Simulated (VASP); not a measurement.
Wanted: the native input for a VASP 6.6.1 run.

| Quantity | Value |
| --- | --- |
| Task | single point |
| Functional | PBEsol |
| Potentials or basis | VASP PAW PBE potentials, release 64 (Ba_sv) |
| Cutoff | 500 eV |
| k mesh | 14 × 14 × 14 |
| Occupations | gaussian, width 0.15 eV |
| Spin | no spin polarisation |
| Dipole correction | no |
| Further INCAR settings | ALGO = Normal; EDIFF = 1e-06; NBANDS = 11 |

The structure of Ba lies in POSCAR:

```
Ba
1.0
   -2.5750000000      2.5750000000      2.5750000000
    2.5750000000     -2.5750000000      2.5750000000
    2.5750000000      2.5750000000     -2.5750000000
Ba
1
Direct
    0.0000000000      0.0000000000      0.0000000000
```

This cell differs from its parent crystal: strain +0.030 along x and y, +0.030 along z.

These files were run (other wordings do the same):

INCAR

```
PREC = Accurate
ENCUT = 500
EDIFF = 1E-6
ISMEAR = 0
SIGMA = 0.15
LREAL = False
LASPH = True
NELM = 120
ALGO = Normal
ISIF = 2
LWAVE = False
LCHARG = False
GGA = PS
NBANDS = 11
GGA_COMPAT = False
```

KPOINTS

```
regular mesh
0
Gamma
  14 14 14
```

Potentials or basis: VASP PAW PBE potentials, release 64 (Ba_sv).

Run with:

```bash
$ cat potpaw_PBE.64/Ba_sv/POTCAR > POTCAR
$ mpirun -np 1 vasp_std > vasp.out
```

Results of the run:

| Quantity | Value |
| --- | --- |
| Pressure | -1.1 GPa |
| Band gap on the k mesh | zero (bands 5 and 6 overlap by 0.79 eV) |

Caveat: the cell differs from its parent crystal (strain +0.030 along x and y, +0.030 along z); the PAW data sets were made with another functional, which shifts forces and pressure a little; spin-orbit coupling is left out, which moves the levels of the heavy elements.

Wall time 47 s on 1 thread of Intel Xeon 8481C, on a shared host, peak memory 0.24 GiB.
